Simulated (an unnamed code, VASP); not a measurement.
**CsBr: VASP beside the unnamed code**

File POSCAR:

```
CsBr
1.0
    4.3225248300      0.0000000000      0.0000000000
    0.0000000000      4.3225248300      0.0000000000
    0.0000000000      0.0000000000      4.3225248300
Cs Br
1 1
Direct
    0.0000000000      0.0000000000      0.0000000000
    0.5000000000      0.5000000000      0.5000000000
```

File INCAR.step1:

```
ALGO = Normal
EDIFF = 1E-5
ENCUT = 550
GGA = PE
GGA_COMPAT = F
ISMEAR = -1
LASPH = T
LCHARG = F
LREAL = F
LSORBIT = T
LWAVE = T
MAGMOM = 0 0 0 0 0 0
NBANDS = 28
NELM = 200
PREC = Accurate
SIGMA = 0.02
```

Contents of INCAR.step2:

```
ALGO = Normal
EDIFF = 1E-6
ENCUT = 550
GGA_COMPAT = F
ISIF = 2
ISMEAR = -1
ISTART = 1
LASPH = T
LCHARG = F
LMIXTAU = T
LORBIT = 11
LORBMOM = T
LREAL = F
LSORBIT = T
LWAVE = F
MAGMOM = 0 0 0 0 0 0
METAGGA = R2SCAN
NBANDS = 28
NELM = 200
PREC = Accurate
SIGMA = 0.02
```

Contents of KPOINTS:

```
k-points
0
Gamma
  8 8 8
```

Input for the unnamed code:

```yaml
crystal:
  lattice:
    - [4.32252483, 0.0, 0.0]
    - [0.0, 4.32252483, 0.0]
    - [0.0, 0.0, 4.32252483]
  atoms:
    - { symbol: Cs, position: [0.0, 0.0, 0.0] }
    - { symbol: Br, position: [0.5, 0.5, 0.5] }
  symmetry: { tolerance: 0.0003 }
hamiltonian:
  xc: r2scan
  pseudopotentials: { kind: paw_fr, paw: { folder: soft_1 } }
basis:
  ecutwfc: 500
magnetization:
  noncollinear: true
  spin_orbit: true
scf:
  occupations: { method: fermi_dirac, width: 0.02 }
kpoints:
  mp_grid: { grid: [8, 8, 8], shift: [0, 0, 0] }
  band_path:
    path:
      - [0.0, 0.0, 0.0]
      - [0.0, 0.5, 0.0]
      - [0.5, 0.5, 0.0]
      - [0.0, 0.0, 0.0]
      - [0.5, 0.5, 0.5]
      - [0.0, 0.5, 0.0]
      - [0.5, 0.5, 0.5]
      - [0.5, 0.5, 0.0]
    npoints: 10
output:
  forces: true
  stress: true
  eigenvalues: true
  bader: true
  populations: true
  elf: true
  write_potential: true
  write_density: true
  volumetric_format: npy
  dos:
    e_range: [-12, 8]
    de: 0.05
    projected: { site_lists: { Br: [Br], Cs: [Cs] } }
    method: { smearing: { sigma: 0.1, scheme: gaussian } }
```

Alike in both runs: task single point; functional r2SCAN; k mesh 8 × 8 × 8; occupations fermi-dirac, width 0.02 eV; non-collinear spin, spin-orbit coupling.

```csv
,VASP,unnamed code
version,VASP 6.6.1,unnamed code
potentials or method,"VASP PAW PBE potentials, release 64 (Cs_sv, Br)",PAW plane waves
plane-wave cutoff (eV),550,500
valence electrons in the cell,16,16
```

|  | VASP | unnamed code | unnamed code less VASP |
| --- | --- | --- | --- |
| pressure (GPa) | 0.1 | 0.0 | -0.05 |

VASP's potentials were made for PBE, not for r2SCAN.

How long it took:

- unnamed code: 23 s of wall time on 2 threads of an Intel Xeon Platinum 8488C (Sapphire Rapids), started by `dft run input.yaml --threads 2 --pin off --max-ram 5632MiB --backend cpu --events-out ev --progress --plain --runs-dir out`.

Each run was timed once on a shared host, so it is rough. A time includes anything else that the run computed. The unnamed code was a development build. These times show the scale of the cost.
